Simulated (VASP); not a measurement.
# NdZrS2 (R-3m) in VASP: relaxation of cell and atoms with PBE

Aim: the relaxation of cell and atoms of NdZrS2 with PBE.

Everything below comes from runs of VASP 6.6.1. Logs are shortened: lines on timing, memory, paths and dates and some standing lists are left out, and cuts for length are marked.

## Step 1: The cell of the first run

It takes space group R-3m (No. 166, trigonal). The conventional cell has a = 3.905 Å, b = 3.905 Å, c = 18.628 Å, α = 90.00°, β = 90.00°, γ = 120.00°. Nd (site symmetry -3m) has 6 S at 2.83 Å and 6 Zr at 3.84 Å and 6 Nd at 3.91 Å within 4.0 Å. Within 3.5 Å of Zr (site symmetry -3m) lie 6 S at 2.65 Å. S (site symmetry 3m) has 3 Zr at 2.65 Å and 3 Nd at 2.83 Å and 3 S at 3.59 Å within 3.6 Å.

The cell was built from a structure type or drawn by symmetry, and may not be a known phase.

## Step 2: Relaxation of cell and atoms, PBE

INCAR

```
  ALGO = Normal
  EDIFF = 1E-7
  EDIFFG = -0.04
  ENCUT = 500
  GGA = PE
  GGA_COMPAT = False
  IBRION = 2
  ISIF = 3
  ISMEAR = 0
  LASPH = True
  LCHARG = False
  LMAXMIX = 6
  LREAL = False
  LWAVE = False
  NELM = 200
  NELMIN = 4
  NSW = 90
  PREC = Accurate
  SIGMA = 0.1
```

KPOINTS

```
k-points
0
Gamma
  6 6 6
```

POSCAR

```
NdZrS2
1.0
    1.9525640493      1.1273133795      6.2092970384
   -1.9525640493      1.1273133795      6.2092970384
    0.0000000000     -2.2546267590      6.2092970384
Nd Zr S
1 1 2
Direct
    0.5000000000      0.5000000000      0.5000000000
    0.0000000000      0.0000000000      0.0000000000
    0.7417227085      0.7417227085      0.7417227085
    0.2582772915      0.2582772915      0.2582772915
```

Potentials or basis: VASP PAW PBE potentials, release 64 (Nd_3, Zr_sv, S), 4f in core.

Run with:

```sh
$ cat potpaw_PBE.64/Nd_3/POTCAR potpaw_PBE.64/Zr_sv/POTCAR potpaw_PBE.64/S/POTCAR > POTCAR
$ mpirun -np 1 vasp_std > vasp.out
```

OUTCAR:

```text
EDIFF = 1E-7
   EDIFFG = -0.04
   ENCUT = 500
   GGA = PE
   IBRION = 2
   ISIF = 3
   ISMEAR = 0
   LASPH = True
   LREAL = False
   NELM = 200
   NELMIN = 4
   NSW = 90
   PREC = Accurate

 ion  position               nearest neighbor table
   1  0.500  0.500  0.500-   4 2.83   4 2.83   3 2.83   3 2.83   4 2.83   3 2.83   2 3.84   2 3.84
                             2 3.84   2 3.84   2 3.84   2 3.84
   2  0.000  0.000  0.000-   3 2.65   3 2.65   4 2.65   4 2.65   3 2.65   4 2.65   1 3.84   1 3.84
                             1 3.84   1 3.84   1 3.84   1 3.84
   3  0.742  0.742  0.742-   2 2.65   2 2.65   2 2.65   1 2.83   1 2.83   1 2.83
   4  0.258  0.258  0.258-   2 2.65   2 2.65   2 2.65   1 2.83   1 2.83   1 2.83

  LATTYP: Found a trigonal (rhomboedric) cell.
 ALAT       =     6.6059603036
 COS(alpha) =     0.8252695264

  Lattice vectors:

 A1 = (   1.9525640493,   1.1273133795,   6.2092970384)
 A2 = (  -1.9525640493,   1.1273133795,   6.2092970384)
 A3 = (   0.0000000000,  -2.2546267590,   6.2092970384)

Analysis of symmetry for initial positions (statically):
=====================================================================
 Subroutine PRICEL returns:
 Original cell was already a primitive cell.

 Routine SETGRP: Setting up the symmetry group for a
 trigonal (rhombohedral) supercell.

 Subroutine GETGRP returns: Found 12 space group operations
 (whereof 12 operations were pure point group operations)
 out of a pool of 12 trial point group operations.

The static configuration has the point symmetry D_3d.

Analysis of symmetry for dynamics (positions and initial velocities):
=====================================================================
 Subroutine PRICEL returns:
 Original cell was already a primitive cell.

 Routine SETGRP: Setting up the symmetry group for a
 trigonal (rhombohedral) supercell.

 Subroutine GETGRP returns: Found 12 space group operations
 (whereof 12 operations were pure point group operations)
 out of a pool of 12 trial point group operations.

The dynamic configuration has the point symmetry D_3d.

 Subroutine INISYM returns: Found 12 space group operations
 (whereof 12 operations are pure point group operations),
 and found     1 'primitive' translations

----------------------------------------------------------------------------------------

                                     Primitive cell

  volume of cell :      82.0056

  direct lattice vectors                    reciprocal lattice vectors
     1.952564049  1.127313380  6.209297038     0.256073546  0.147844131  0.053682942
    -1.952564049  1.127313380  6.209297038    -0.256073546  0.147844131  0.053682942
     0.000000000 -2.254626759  6.209297038     0.000000000 -0.295688261  0.053682942

  length of vectors
     6.605960304  6.605960304  6.605960304     0.300521890  0.300521890  0.300521890

  position of ions in fractional coordinates (direct lattice)
     0.500000000  0.500000000  0.500000000
     0.000000000  0.000000000  0.000000000
     0.741722708  0.741722708  0.741722708
     0.258277292  0.258277292  0.258277292

  ion indices of the primitive-cell ions
   primitive index   ion index
                 1           1
                 2           2
                 3           3
                 4           4

----------------------------------------------------------------------------------------

 KPOINTS: k-points

Automatic generation of k-mesh.
 Grid dimensions read from file:
 generate k-points for:    6    6    6

 Generating k-lattice:

  Cartesian coordinates                     Fractional coordinates (reciprocal lattice)
     0.042678924  0.024640688  0.008947157     0.166666667 -0.000000000  0.000000000
    -0.042678924  0.024640688  0.008947157    -0.000000000  0.166666667  0.000000000
     0.000000000 -0.049281377  0.008947157     0.000000000  0.000000000  0.166666667

  Length of vectors
     0.050086982  0.050086982  0.050086982

  Shift w.r.t. Gamma in fractional coordinates (k-lattice)
     0.000000000  0.000000000  0.000000000

 Subroutine IBZKPT returns following result:
 ===========================================

 Found     32 irreducible k-points:

 Following reciprocal coordinates:
            Coordinates               Weight
  0.000000  0.000000  0.000000      1.000000
  0.166667 -0.000000 -0.000000      6.000000
  0.333333 -0.000000  0.000000      6.000000
  0.500000  0.000000  0.000000      3.000000
  0.166667  0.166667 -0.000000      6.000000
  0.333333  0.166667  0.000000     12.000000
[... 16 lines left out ...]
  0.500000  0.500000  0.166667      6.000000
 -0.333333  0.500000  0.166667     12.000000
 [... further k-points ...]
   k-points           NKPTS =     32   k-points in BZ     NKDIM =     32   number of bands    NBANDS=     21
   number of dos      NEDOS =    301   number of ions     NIONS =      4
   total plane-waves  NPLWV = 110592
   dimension x,y,z NGX =    48 NGY =   48 NGZ =   48
   dimension x,y,z NGXF=    96 NGYF=   96 NGZF=   96
   ions per type =               1   1   2
   NGX,Y,Z   is equivalent  to a cutoff of  12.08, 12.08, 12.08 a.u.
   NGXF,Y,Z  is equivalent  to a cutoff of  24.16, 24.16, 24.16 a.u.
 SYSTEM =  unknown system
   PREC   = accura    normal or accurate (medium, high low for compatibility)
   ISTART =      0    job   : 0-new  1-cont  2-samecut
   ICHARG =      2    charge: 1-file 2-atom 10-const
   ISPIN  =      1    spin polarized calculation?
   LNONCOLLINEAR =      F non collinear calculations
   LSORBIT =      F    spin-orbit coupling
   LASPH  =      T    aspherical Exc in radial PAW
   ENCUT  =  500.0 eV  36.75 Ry    6.06 a.u.  12.04 12.04 12.04*2*pi/ulx,y,z
   NELM   =    200;   NELMIN=  4; NELMDL= -5     # of ELM steps
   EDIFF  = 0.1E-06   stopping-criterion for ELM
   LREAL  =      F    real-space projection
   EDIFFG = -.4E-01   stopping-criterion for IOM
   NSW    =     90    number of steps for IOM
   IBRION =      2    ionic relax: 0-MD 1-quasi-New 2-CG
   NFREE  =      1    steps in history (QN), initial steepest desc. (CG)
   ISIF   =      3    stress and relaxation
   ISYM   =      2    0-nonsym 1-usesym 2-fastsym
   POTIM  = 0.5000    time-step for ionic-motion
   TEBEG  =    0.0;   TEEND  =   0.0 temperature during run
   PSTRESS=    0.0 pullay stress
   NELECT =      35.0000    total number of electrons
   NUPDOWN=      -1.0000    fix difference up-down
   EMIN   =  10.00;   EMAX   =-10.00  energy-range for DOS
   EFERMI =   0.00;   METHOD = LEGACY
   ISMEAR =     0;   SIGMA  =   0.10  broadening in eV -4-tet -1-fermi 0-gaus
   EFERMI_NEDOS =   21; number of points for ismear=-14 and -15
   IALGO  =     38    algorithm
   IMIX   =      4    mixing-type and parameters
     AMIX     =   0.40;   BMIX     =  1.00
     AMIX_MAG =   1.60;   BMIX_MAG =  1.00
  volume/ion in A,a.u.               =      20.50       138.35
  Fermi-wavevector in a.u.,A,eV,Ry     =   1.232583  2.329245 20.670811  1.519262
  Thomas-Fermi vector in A             =   2.367348
   LORBIT       =      0    0 simple, 1 ext, 2 COOP (PROOUT), +10 PAW based schemes
   GGA     = PE    functional components
   LHFCALC =     F    Hartree Fock is set to
   AEXX    =    0.0000 exact exchange contribution
   IVDW    =     0    specifies the selected vdW correction
   LEPSILON=     F    determine dielectric tensor
   LRPA    =     F    only Hartree local field effects (RPA)
 conjugate gradient relaxation of ions
 non-spin polarized calculation
 Gauss-broadening in eV      SIGMA  =   0.10
  energy-cutoff  :      500.00
  volume of cell :       82.01
 maximum number of plane-waves:      2102
   NGX = 25   NGY = 25   NGZ = 25

--------------------------------------- Ionic step        1  -------------------------------------------

 number of electron      35.0000000 magnetization

 Free energy of the ion-electron system (eV)
  ---------------------------------------------------
  ext. energy  EPLUGINS =         0.00000000
  ---------------------------------------------------
  free energy    TOTEN  =       -28.20806259 eV

  energy without entropy =      -28.19505870  energy(sigma->0) =      -28.20156064

------------------------ aborting loop because EDIFF is reached ----------------------------------------

  FORCE on cell =-STRESS in cart. coord.  units (eV):
  Direction    XX          YY          ZZ          XY          YZ          ZX
  --------------------------------------------------------------------------------------
  -------------------------------------------------------------------------------------
  Total       -0.0284846     -0.0284846      0.7391198      0.0000000      0.0000000      0.0000000
  in kB       -0.5565154     -0.5565154     14.4404846      0.0000000      0.0000000      0.0000000
  external PRESSURE =       4.4424846 kB  Pullay stress =       0.0000000 kB
[... 95 lines left out ...]
  FREE ENERGIE OF THE ION-ELECTRON SYSTEM (eV)
  ---------------------------------------------------
  free  energy   TOTEN  =       -28.2138737933 eV

  energy  without entropy=      -28.2017374902  energy(sigma->0) =      -28.20780564

[... ionic steps 4 to 7 ...]

--------------------------------------- Ionic step        8  -------------------------------------------

 number of electron      34.9999999 magnetization

------------------------ aborting loop because EDIFF is reached ----------------------------------------

  FORCE on cell =-STRESS in cart. coord.  units (eV):
  Direction    XX          YY          ZZ          XY          YZ          ZX
  --------------------------------------------------------------------------------------
  -------------------------------------------------------------------------------------
  Total       -0.0494061     -0.0494061      0.0288964      0.0000000     -0.0000000      0.0000000
  in kB       -0.9613627     -0.9613627      0.5622764      0.0000000     -0.0000000      0.0000000
  external PRESSURE =      -0.4534830 kB  Pullay stress =       0.0000000 kB
[... 61 lines left out ...]
  energy  without entropy=      -28.2149281139  energy(sigma->0) =      -28.22004372

--------------------------------------- Ionic step       10  -------------------------------------------

 number of electron      34.9999999 magnetization

 Free energy of the ion-electron system (eV)
  ---------------------------------------------------
  ext. energy  EPLUGINS =         0.00000000
  ---------------------------------------------------
  free energy    TOTEN  =       -28.22534762 eV

  energy without entropy =      -28.21511310  energy(sigma->0) =      -28.22023036

 E-fermi :   8.3041     XC(G=0): -10.8252

 val. band max:        8.2820049546   @ k =  -0.1667   0.1667   0.0000
 cond. band min:       8.3359936752   @ k =   0.5000   0.5000   0.3333
 fundamental gap:      0.0539887205
 Fermi energy:         8.3040750519

 k-point     1 :       0.0000    0.0000    0.0000
  band No.  band energies     occupation
      1     -41.7413      2.00000
      2     -30.3273      2.00000
      3     -19.8027      2.00000
      4     -19.7758      2.00000
      5     -19.7758      2.00000
      6     -11.8554      2.00000
[... 550 lines left out ...]
      5     -19.7587      2.00000
      6     -11.9244      2.00000
[... 13 lines left out ...]
     20      10.3041      0.00000
     21      10.4612      0.00000

 [... further k-points ...]
[... 5 lines left out ...]
  --------------------------------------------------------------------------------------
  -------------------------------------------------------------------------------------
  Total        0.0009406      0.0009406      0.0708936      0.0000000      0.0000000     -0.0000000
  in kB        0.0183207      0.0183207      1.3808694      0.0000000      0.0000000     -0.0000000
  external PRESSURE =       0.4725036 kB  Pullay stress =       0.0000000 kB
[... 19 lines left out ...]
  FREE ENERGIE OF THE ION-ELECTRON SYSTEM (eV)
  ---------------------------------------------------
  free  energy   TOTEN  =       -28.2253476191 eV

  energy  without entropy=      -28.2151130992  energy(sigma->0) =      -28.22023036

 reached required accuracy - stopping structural energy minimisation
```

Run time: 8.2 min. Hardware: 1 thread of Intel Xeon Platinum 8488C (Sapphire Rapids), shared host; peak memory 0.38 GiB.

Results:

- Free energy: -28.2253 eV
- Relaxed volume: 20.56 Å³/atom
- Relaxed cell: a = 6.797 Å, b = 6.797 Å, c = 6.797 Å, α = 32.86°, β = 32.86°, γ = 32.86°
- Space group after relaxing (to 0.1 Å): R-3m (No. 166)
- Energy gained by relaxing: 4.3 meV/atom
- Ionic steps: 10
- Pressure after relaxing: 0.0 GPa
- Largest force after relaxing: 0.026 eV/Å
- Band gap on the k mesh: zero (an odd number of electrons rules out a gap without spin polarisation)

Forces in eV/Å, atoms in the order of the input:
```
Nd   0.000  0.000  0.000
Zr   0.000  0.000  0.000
S    0.000  0.000  0.026
S    0.000  0.000 -0.026
```

Stress tensor (GPa, compression positive):
```
0.00 0.00 0.00
0.00 0.00 0.00
0.00 0.00 0.14
```

Step by step:
```tsv
step	energy change (eV)	largest force (eV/Å)	pressure (GPa)	volume (Å³)
1	0.0000	0.0933	0.44	82.01
2	-0.0051	0.0559	-0.44	82.68
3	-0.0058	0.0335	-1.00	83.12
4	-0.0086	0.0143	-0.91	83.03
5	-0.0148	0.0415	-0.58	82.76
6	-0.0126	0.1587	0.21	82.18
7	-0.0164	0.0859	-0.30	82.55
8	-0.0170	0.0630	-0.05	82.34
9	-0.0171	0.0477	0.13	82.20
10	-0.0173	0.0255	0.05	82.26
```

Final structure:
```
CELL_PARAMETERS angstrom
1.92253 1.10997 6.42434
-1.92253 1.10997 6.42434
0.00000 -2.21995 6.42434
ATOMIC_POSITIONS crystal
Nd 0.50000 0.50000 0.50000
Zr 0.00000 0.00000 0.00000
S 0.74088 0.74088 0.74088
S 0.25912 0.25912 0.25912
```

Levels at points of the mesh, in eV from the Fermi level:
| k point | band 13 | band 14 | band 15 | band 16 | band 17 | band 18 | band 19 | band 20 | band 21 |
| --- | --- | --- | --- | --- | --- | --- | --- | --- | --- |
| (0.00, 0.00, 0.00) | -5.57 | -3.40 | -3.39 | -3.39 | -0.93 | -0.81 | -0.81 | 0.10 | 0.10 |
| (0.50, 0.00, 0.00) | -5.38 | -4.94 | -4.89 | -4.87 | -1.05 | -0.85 | 1.45 | 1.49 | 2.92 |
| (0.50, 0.50, 0.00) | -5.51 | -5.40 | -4.12 | -4.03 | -2.81 | 1.01 | 1.42 | 1.77 | 1.79 |
| (0.50, 0.50, 0.50) | -5.15 | -5.15 | -4.31 | -4.31 | -0.24 | -0.24 | -0.21 | -0.06 | 0.98 |

Caveat: spin-orbit coupling is left out, which moves the levels of the heavy elements; the 4f electrons are frozen in the core, so they carry no moment and show no levels; the run has no spin polarisation.
